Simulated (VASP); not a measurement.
A run of VASP 6.6.1:

INCAR

```
PREC = Accurate ; ENCUT = 600
EDIFF = 1E-6 ; ISMEAR = 0
SIGMA = 0.02 ; LREAL = F
LASPH = T ; NELM = 120
ALGO = Normal ; ISIF = 2
LWAVE = F ; LCHARG = F
GGA = PE ; IVDW = 12
NBANDS = 16 ; GGA_COMPAT = F
```

Contents of KPOINTS:

```
Automatic mesh
0
Gamma
  9 9 6
```

Contents of POSCAR:

```
AlN
1.0
    3.1089246075      0.0000000000      0.0000000000
   -1.5544623038      2.6924076886      0.0000000000
    0.0000000000      0.0000000000      4.9779698648
Al N
2 2
Direct
    0.6666666667      0.3333333333      0.4990575258
    0.3333333333      0.6666666667      0.9990575258
    0.6666666667      0.3333333333      0.8809424742
    0.3333333333      0.6666666667      0.3809424742
```

Potentials or basis: VASP PAW PBE potentials, release 64 (Al, N).

Launch:

```sh
$ cat potpaw_PBE.64/Al/POTCAR potpaw_PBE.64/N/POTCAR > POTCAR
$ mpirun -np 1 vasp_std > vasp.out
```

Hardware: 1 thread of Intel Xeon 8481C (shared host).

Q: How long does it take, and how much memory?

A: It took 42 s on 1 thread of Intel Xeon 8481C (shared host), peak memory 0.2 GiB. Counts: scf iterations 13, k points 48.
